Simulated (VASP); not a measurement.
# CuI (F-43m) in VASP: single point with r2SCAN+rVV10

Aim: the single point of CuI with r2SCAN+rVV10.

All numbers are computed with VASP 6.6.1; they aren't measurements. Logs are shortened: lines on timing, memory, paths and dates and some standing lists are left out, and cuts for length are marked.

**1. The cell of the first run**

The structure is cubic, space group F-43m (No. 216). The conventional cell has a = 5.978 Å, b = 5.978 Å, c = 5.978 Å, α = 90.00°, β = 90.00°, γ = 90.00°. Within 3.4 Å of Cu (site symmetry -43m) lie 4 I at 2.59 Å. Within 3.4 Å of I (site symmetry -43m) lie 4 Cu at 2.59 Å.

**2. Single point, r2SCAN+rVV10**

POSCAR reads:

```
CuI
1.0
    0.0000000000      2.9888911375      2.9888911375
    2.9888911375      0.0000000000      2.9888911375
    2.9888911375      2.9888911375      0.0000000000
Cu I
1 1
Direct
    0.0000000000      0.0000000000      0.0000000000
    0.2500000000      0.2500000000      0.2500000000
```

INCAR.step1 reads:

```
SYSTEM = CuI
PREC = Accurate ; ENCUT = 660
ISMEAR = 0 ; SIGMA = 0.02
LREAL = .FALSE. ; LASPH = .TRUE.
NELM = 120 ; NBANDS = 16
GGA = PE ; ALGO = Normal
EDIFF = 1E-5 ; LWAVE = .TRUE.
LCHARG = .FALSE. ; GGA_COMPAT = .FALSE.
```

INCAR.step2 reads:

```
SYSTEM = CuI
PREC = Accurate ; ENCUT = 660
EDIFF = 1E-6 ; ISMEAR = 0
SIGMA = 0.02 ; LREAL = .FALSE.
LASPH = .TRUE. ; NELM = 120
ALGO = Normal ; ISIF = 2
LWAVE = .FALSE. ; LCHARG = .FALSE.
METAGGA = R2SCAN ; LMIXTAU = .TRUE.
LUSE_VDW = .TRUE. ; IVDW_NL = 2
BPARAM = 11.95 ; CPARAM = 0.0093
NBANDS = 16 ; ISTART = 1
GGA_COMPAT = .FALSE.
```

KPOINTS reads:

```
regular mesh
0
G
  8 8 8
  0 0 0
```

Potentials or basis: VASP PAW PBE potentials, release 64 (Cu, I).

Launch:

```bash
$ cat potpaw_PBE.64/Cu/POTCAR potpaw_PBE.64/I/POTCAR > POTCAR
$ cp INCAR.step1 INCAR
$ mpirun -np 1 vasp_std > vasp.out
$ cp INCAR.step2 INCAR
$ mpirun -np 1 vasp_std > vasp.out
```

OUTCAR:

```text
SYSTEM = CuI
   PREC = Accurate
   ENCUT = 660
   EDIFF = 1E-6
   ISMEAR = 0
   LREAL = .FALSE.
   LASPH = .TRUE.
   NELM = 120
   ISIF = 2
   METAGGA = R2SCAN
   IVDW_NL = 2
   BPARAM = 11.95
   ISTART = 1

 ion  position               nearest neighbor table
   1  0.000  0.000  0.000-   2 2.59   2 2.59   2 2.59   2 2.59
   2  0.250  0.250  0.250-   1 2.59   1 2.59   1 2.59   1 2.59

  LATTYP: Found a face centered cubic cell.
 ALAT       =     5.9777822750

  Lattice vectors:

 A1 = (   0.0000000000,   2.9888911375,   2.9888911375)
 A2 = (   2.9888911375,   0.0000000000,   2.9888911375)
 A3 = (   2.9888911375,   2.9888911375,   0.0000000000)

Analysis of symmetry for initial positions (statically):
=====================================================================
 Subroutine PRICEL returns:
 Original cell was already a primitive cell.

 Routine SETGRP: Setting up the symmetry group for a
 face centered cubic supercell.

 Subroutine GETGRP returns: Found 24 space group operations
 (whereof 24 operations were pure point group operations)
 out of a pool of 48 trial point group operations.

The static configuration has the point symmetry T_d .

Analysis of symmetry for dynamics (positions and initial velocities):
=====================================================================
 Subroutine PRICEL returns:
 Original cell was already a primitive cell.

 Routine SETGRP: Setting up the symmetry group for a
 face centered cubic supercell.

 Subroutine GETGRP returns: Found 24 space group operations
 (whereof 24 operations were pure point group operations)
 out of a pool of 48 trial point group operations.

The dynamic configuration has the point symmetry T_d .

 Subroutine INISYM returns: Found 24 space group operations
 (whereof 24 operations are pure point group operations),
 and found     1 'primitive' translations

----------------------------------------------------------------------------------------

                                     Primitive cell

  volume of cell :      53.4023

  direct lattice vectors                    reciprocal lattice vectors
     0.000000000  2.988891138  2.988891138    -0.167286119  0.167286119  0.167286119
     2.988891138  0.000000000  2.988891138     0.167286119 -0.167286119  0.167286119
     2.988891138  2.988891138  0.000000000     0.167286119  0.167286119 -0.167286119

  length of vectors
     4.226930383  4.226930383  4.226930383     0.289748058  0.289748058  0.289748058

  position of ions in fractional coordinates (direct lattice)
     0.000000000  0.000000000  0.000000000
     0.250000000  0.250000000  0.250000000

  ion indices of the primitive-cell ions
   primitive index   ion index
                 1           1
                 2           2

----------------------------------------------------------------------------------------

 KPOINTS: regular mesh

Automatic generation of k-mesh.
 Grid dimensions read from file:
 generate k-points for:    8    8    8

 Generating k-lattice:

  Cartesian coordinates                     Fractional coordinates (reciprocal lattice)
    -0.020910765  0.020910765  0.020910765     0.125000000  0.000000000  0.000000000
     0.020910765 -0.020910765  0.020910765     0.000000000  0.125000000  0.000000000
     0.020910765  0.020910765 -0.020910765     0.000000000  0.000000000  0.125000000

  Length of vectors
     0.036218507  0.036218507  0.036218507

  Shift w.r.t. Gamma in fractional coordinates (k-lattice)
     0.000000000  0.000000000  0.000000000

 Subroutine IBZKPT returns following result:
 ===========================================

 Found     29 irreducible k-points:

 Following reciprocal coordinates:
            Coordinates               Weight
  0.000000  0.000000  0.000000      1.000000
  0.125000  0.000000  0.000000      8.000000
  0.250000  0.000000  0.000000      8.000000
  0.375000  0.000000  0.000000      8.000000
  0.500000  0.000000  0.000000      4.000000
  0.125000  0.125000  0.000000      6.000000
[... 16 lines left out ...]
  0.500000  0.250000  0.125000     48.000000
 -0.375000  0.250000  0.125000     24.000000
 [... further k-points ...]
   k-points           NKPTS =     29   k-points in BZ     NKDIM =     29   number of bands    NBANDS=     16
   number of dos      NEDOS =    301   number of ions     NIONS =      2
   total plane-waves  NPLWV =  46656
   dimension x,y,z NGX =    36 NGY =   36 NGZ =   36
   dimension x,y,z NGXF=    72 NGYF=   72 NGZF=   72
   ions per type =               1   1
   NGX,Y,Z   is equivalent  to a cutoff of  14.16, 14.16, 14.16 a.u.
   NGXF,Y,Z  is equivalent  to a cutoff of  28.32, 28.32, 28.32 a.u.
 SYSTEM =  CuI
   PREC   = accura    normal or accurate (medium, high low for compatibility)
   ISTART =      1    job   : 0-new  1-cont  2-samecut
   ICHARG =      0    charge: 1-file 2-atom 10-const
   ISPIN  =      1    spin polarized calculation?
   LNONCOLLINEAR =      F non collinear calculations
   LSORBIT =      F    spin-orbit coupling
   LASPH  =      T    aspherical Exc in radial PAW
   ENCUT  =  660.0 eV  48.51 Ry    6.96 a.u.   8.85  8.85  8.85*2*pi/ulx,y,z
   NELM   =    120;   NELMIN=  2; NELMDL=  0     # of ELM steps
   EDIFF  = 0.1E-05   stopping-criterion for ELM
   LREAL  =      F    real-space projection
   EDIFFG = 0.1E-04   stopping-criterion for IOM
   NSW    =      0    number of steps for IOM
   IBRION =     -1    ionic relax: 0-MD 1-quasi-New 2-CG
   NFREE  =      0    steps in history (QN), initial steepest desc. (CG)
   ISIF   =      2    stress and relaxation
   ISYM   =      2    0-nonsym 1-usesym 2-fastsym
   POTIM  = 0.5000    time-step for ionic-motion
   TEBEG  =    0.0;   TEEND  =   0.0 temperature during run
   PSTRESS=    0.0 pullay stress
   NELECT =      18.0000    total number of electrons
   NUPDOWN=      -1.0000    fix difference up-down
   EMIN   =  10.00;   EMAX   =-10.00  energy-range for DOS
   EFERMI =   0.00;   METHOD = LEGACY
   ISMEAR =     0;   SIGMA  =   0.02  broadening in eV -4-tet -1-fermi 0-gaus
   EFERMI_NEDOS =   21; number of points for ismear=-14 and -15
   IALGO  =     38    algorithm
   IMIX   =      4    mixing-type and parameters
     AMIX     =   0.40;   BMIX     =  1.00
     AMIX_MAG =   1.60;   BMIX_MAG =  1.00
  volume/ion in A,a.u.               =      26.70       180.19
  Fermi-wavevector in a.u.,A,eV,Ry     =   1.139320  2.153002 17.661031  1.298049
  Thomas-Fermi vector in A             =   2.276023
   LORBIT       =      0    0 simple, 1 ext, 2 COOP (PROOUT), +10 PAW based schemes
   METAGGA = R2SCAN    functional components
   LHFCALC =     F    Hartree Fock is set to
   AEXX    =    0.0000 exact exchange contribution
   IVDW_NL    =     2    kernel type
   BPARAM     =11.9500
   IVDW    =     0    specifies the selected vdW correction
   LEPSILON=     F    determine dielectric tensor
   LRPA    =     F    only Hartree local field effects (RPA)
 non-spin polarized calculation
 Gauss-broadening in eV      SIGMA  =   0.02
  energy-cutoff  :      660.00
  volume of cell :       53.40
 maximum number of plane-waves:      2085
   NGX = 17   NGY = 17   NGZ = 17

 number of electron      17.9999991 magnetization

 Free energy of the ion-electron system (eV)
  ---------------------------------------------------
  ext. energy  EPLUGINS =         0.00000000
  ---------------------------------------------------
  free energy    TOTEN  =       -35.24220340 eV

  energy without entropy =      -35.24220340  energy(sigma->0) =      -35.24220340

 E-fermi :   4.8107     XC(G=0):  -9.7279

 val. band max:        4.7163097622   @ k =   0.0000   0.0000   0.0000
 cond. band min:       6.4049182871   @ k =   0.0000   0.0000   0.0000
 fundamental gap:      1.6886085249
 Fermi energy:         4.8106556901

 k-point     1 :       0.0000    0.0000    0.0000
  band No.  band energies     occupation
      1     -10.0463      2.00000
      2       0.7165      2.00000
      3       0.7165      2.00000
      4       0.7165      2.00000
      5       2.6925      2.00000
      6       2.6925      2.00000
[... 8 lines left out ...]
     15      14.7742      0.00000
     16      14.7742      0.00000

 k-point     2 :       0.1250    0.0000    0.0000
  band No.  band energies     occupation
      1      -9.9619      2.00000
      2       0.4124      2.00000
      3       0.7233      2.00000
      4       0.7233      2.00000
      5       2.6854      2.00000
      6       2.6854      2.00000
[... 8 lines left out ...]
     15      14.0416      0.00000
     16      14.1481      0.00000

 k-point     3 :       0.2500    0.0000    0.0000
  band No.  band energies     occupation
      1      -9.7445      2.00000
      2      -0.3290      2.00000
      3       0.7362      2.00000
      4       0.7362      2.00000
      5       2.6816      2.00000
      6       2.6816      2.00000
[... 8 lines left out ...]
     15      13.8393      0.00000
     16      13.9910      0.00000

 k-point     4 :       0.3750    0.0000    0.0000
  band No.  band energies     occupation
      1      -9.5035      2.00000
      2      -1.0650      2.00000
      3       0.7438      2.00000
      4       0.7438      2.00000
      5       2.7029      2.00000
      6       2.7029      2.00000
[... 8 lines left out ...]
     15      14.8678      0.00000
     16      14.8678      0.00000
[... 324 lines left out ...]
 k-point    22 :       0.3750    0.2500    0.1250
  band No.  band energies     occupation
      1      -9.5749      2.00000
      2      -0.5344      2.00000
      3       0.4800      2.00000
      4       0.7197      2.00000
      5       2.6128      2.00000
      6       2.7335      2.00000
[... 8 lines left out ...]
     15      15.5980      0.00000
     16      16.7007      0.00000

 k-point    23 :       0.5000    0.2500    0.1250
  band No.  band energies     occupation
      1      -9.3739      2.00000
      2      -0.9087      2.00000
      3       0.2381      2.00000
      4       0.7042      2.00000
      5       2.6369      2.00000
      6       2.7051      2.00000
[... 8 lines left out ...]
     15      16.0108      0.00000
     16      16.7795      0.00000

 k-point    24 :      -0.3750    0.2500    0.1250
  band No.  band energies     occupation
      1      -9.2850      2.00000
      2      -1.0725      2.00000
      3       0.1349      2.00000
      4       0.6895      2.00000
      5       2.6109      2.00000
      6       2.7016      2.00000
[... 8 lines left out ...]
     15      15.9765      0.00000
     16      16.7359      0.00000

 [... further k-points ...]

------------------------ aborting loop because EDIFF is reached ----------------------------------------

  FORCE on cell =-STRESS in cart. coord.  units (eV):
  Direction    XX          YY          ZZ          XY          YZ          ZX
  --------------------------------------------------------------------------------------
  -------------------------------------------------------------------------------------
  Total        0.0556782      0.0556782      0.0556782     -0.0000000      0.0000000     -0.0000000
  in kB        1.6704576      1.6704576      1.6704576     -0.0000000      0.0000000     -0.0000000
  external PRESSURE =       1.6704576 kB  Pullay stress =       0.0000000 kB

 VOLUME and BASIS-vectors are now :
 -----------------------------------------------------------------------------
  energy-cutoff  :      660.00
  volume of cell :       53.40
      direct lattice vectors                 reciprocal lattice vectors
     0.000000000  2.988891138  2.988891138    -0.167286119  0.167286119  0.167286119
     2.988891138  0.000000000  2.988891138     0.167286119 -0.167286119  0.167286119
     2.988891138  2.988891138  0.000000000     0.167286119  0.167286119 -0.167286119

 POSITION                                       TOTAL-FORCE (eV/Angst)
 -----------------------------------------------------------------------------------
      0.00000      0.00000      0.00000        -0.000000     -0.000000     -0.000000
      1.49445      1.49445      1.49445         0.000000      0.000000      0.000000
 -----------------------------------------------------------------------------------
    total drift:                                0.000000      0.000000      0.000000

  FREE ENERGIE OF THE ION-ELECTRON SYSTEM (eV)
  ---------------------------------------------------
  free  energy   TOTEN  =       -35.2422033986 eV

  energy  without entropy=      -35.2422033986  energy(sigma->0) =      -35.24220340
```

It took 3.4 min on 1 thread of Intel Xeon 8481C, shared host; peak memory 0.4 GiB.

Results:

| Quantity | Value |
| --- | --- |
| Free energy | -35.2422 eV |
| Pressure | 0.2 GPa |
| Band gap on the k mesh | 1.69 eV |

Caveat: the PAW data sets were made with another functional, which shifts forces and pressure a little; spin-orbit coupling is left out, which moves the levels of the heavy elements.
